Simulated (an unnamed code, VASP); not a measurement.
**Cd in VASP and in the unnamed code**

Contents of POSCAR:

```
Cd
1.0
    2.9617840039      0.0000000000      0.0000000000
   -1.4808920020      2.5649801879      0.0000000000
    0.0000000000      0.0000000000      5.7970252640
Cd
2
Direct
    0.3333333333      0.6666666667      0.2500000000
    0.6666666667      0.3333333333      0.7500000000
```

INCAR.step1

```
SYSTEM = Cd
PREC     = Accurate       ! precision mode
ENCUT    = 520            ! plane-wave cutoff, eV
ISMEAR   = 0              ! smearing method
SIGMA    = 0.1            ! smearing width, eV
LREAL    = .FALSE.        ! projectors in reciprocal space
LASPH    = .TRUE.         ! aspherical terms in the spheres
NELM     = 60             ! most SCF steps
NBANDS   = 19             ! bands
GGA      = PE             ! functional
ALGO     = Normal         ! electronic algorithm
EDIFF    = 1E-4           ! SCF threshold, eV
LWAVE    = .TRUE.         ! write WAVECAR
LCHARG   = .FALSE.        ! write CHGCAR
```

INCAR.step2

```
SYSTEM = Cd
PREC     = Accurate       ! precision mode
ENCUT    = 520            ! plane-wave cutoff, eV
EDIFF    = 1E-6           ! SCF threshold, eV
ISMEAR   = 0              ! smearing method
SIGMA    = 0.1            ! smearing width, eV
LREAL    = .FALSE.        ! projectors in reciprocal space
LASPH    = .TRUE.         ! aspherical terms in the spheres
NELM     = 60             ! most SCF steps
ALGO     = Normal         ! electronic algorithm
ISIF     = 2              ! what is computed and relaxed
LWAVE    = .FALSE.        ! write WAVECAR
LCHARG   = .FALSE.        ! write CHGCAR
METAGGA  = R2SCAN         ! meta-GGA
LMIXTAU  = .TRUE.       
NBANDS   = 19             ! bands
ISTART   = 1
```

Contents of KPOINTS:

```
regular mesh
0
G
  24 24 10
  0 0 0
```

Input for the unnamed code:

```yaml
crystal:
  lattice:
    - [2.9617840135, 0.0, 0.0]
    - [-1.4808920068, 2.5649801962, 0.0]
    - [0.0, 0.0, 5.797025219]
  atoms:
    - { symbol: Cd, position: [0.3333333333, 0.6666666667, 0.25] }
    - { symbol: Cd, position: [0.6666666667, 0.3333333333, 0.75] }
basis:
  ecutwfc: 500
kpoints:
  mp_grid: { grid: [24, 24, 10] }
hamiltonian:
  xc: r2scan
scf:
  occupations: { method: gaussian, width: 0.1 }
output:
  forces: true
  stress: true
  eigenvalues: true
```

Alike in both runs: task single point; functional r2SCAN; k mesh 24 × 24 × 10; occupations gaussian, width 0.1 eV; no spin polarisation.

```csv
,VASP,unnamed code
version,VASP 6.6.1,unnamed code
potentials or method,"VASP PAW PBE potentials, release 64 (Cd)","scalar-relativistic, plane waves, PAW"
plane-wave cutoff (eV),520,500
valence electrons in the cell,24,40
```

The unnamed code gave:

| Property | Result |
| --- | --- |
| gap on the k mesh at the Fermi level (eV) | none |
| pressure (GPa) | 0.1 |
| traceless stress, the component that is largest in VASP (GPa) | -0.23 |

**Question.** Estimate VASP's values.

**Answer.** gap on the k mesh at the Fermi level (eV): none; pressure (GPa): 0.4; traceless stress, the component that is largest in VASP (GPa): -0.39.

VASP's potentials were made for PBE, not for r2SCAN. A gap of «none» marks a metal or a gap that the smearing closes. The functional is the same, so the differences come from potentials, cutoffs and numerics. VASP's potentials hold 24 valence electrons a cell and the unnamed code's 40, so a difference there can come from the potentials and not from the codes.

How long it took:

|  | VASP | unnamed code |
| --- | --- | --- |
| wall time | not given | 46 s |
| run on | 1 core | 1 thread |
| processor | Intel Xeon 8259CL | Arm Neoverse V1 |
| launch command | `mpirun -np 1 vasp_std > vasp.out` | `dft run input.yaml --threads 1 --pin off --max-ram 2560MiB --backend cpu --events-out ev --progress --plain --runs-dir out` |

Each run was timed once on a host shared with other jobs, which can slow it. A time includes anything else that the run computed. The unnamed code was a development build. These times show the scale of the cost.
